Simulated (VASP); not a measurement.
Runs of VASP 6.6.1 on NaHF2. The structure is that of space group R-3m (No. 166), or close to it. The cells are those of the table. 

| cell | gap on the mesh (eV) | pressure (GPa) | largest force (eV/Å) |
| --- | --- | --- | --- |
| a = 5.542 Å, angles 33.4°, 4 atoms | 6.24 | -7.1 | 2.40 |
| a = 5.233 Å, angles 35.5°, 4 atoms | 6.91 | -2.1 | 1.77 |
| a = 5.573 Å, angles 35.0°, 4 atoms | 6.14 | -8.9 | 2.22 |
| a = 4.404 Å, angles 46.9°, 4 atoms | 6.68 | 23.4 | 8.11 |
| a = 4.161 Å, angles 52.3°, 4 atoms | (a) | (c) | 17.75 |
| a = 4.448 Å, angles 48.7°, 4 atoms | (b) | (d) | 8.37 |
| a = 5.017 Å, angles 41.9°, 4 atoms | 6.70 | -2.1 | 0.25 |
| a = 5.853 Å, angles 31.6°, 4 atoms | 5.49 | -10.0 | 2.57 |

Alike in all rows: task single point; level PBEsol+D3(BJ); potentials or basis VASP PAW PBE potentials, release 64 (Na_pv, H, F); no spin polarisation; k mesh 9 × 9 × 9; cutoff (eV) 520; smearing gaussian 0.05 eV.

Problem. Estimate the missing entries.

Solution. (a) 5.79; (b) 6.32; (c) 42.2; (d) 18.5.

Caveats: the PAW data sets were made with another functional, which shifts forces and pressure a little; the stress differs along the axes, from -27 to 3 GPa (at least some runs); the stress differs along the axes, from -15 to 4 GPa (at least some runs); the stress differs along the axes, from -26 to -1 GPa (at least some runs); the stress differs along the axes, from 1 to 68 GPa (at least some runs); the stress differs along the axes, from -1 to 129 GPa (at least some runs); the stress differs along the axes, from -2 to 61 GPa (at least some runs).

A k mesh can miss the band edges.

Cost: 8 timed runs behind this (PBEsol+D3(BJ) single point; inputs of 4 atoms) needed 47 s to 6.3 min of wall time each (median 2 min), on one MPI rank of Intel Xeon Platinum 8259CL (Skylake/Cascade Lake) or virtual AMD Turin. Launch command: `mpirun -np 1 vasp_std > vasp.out`. The hosts were shared with other jobs.
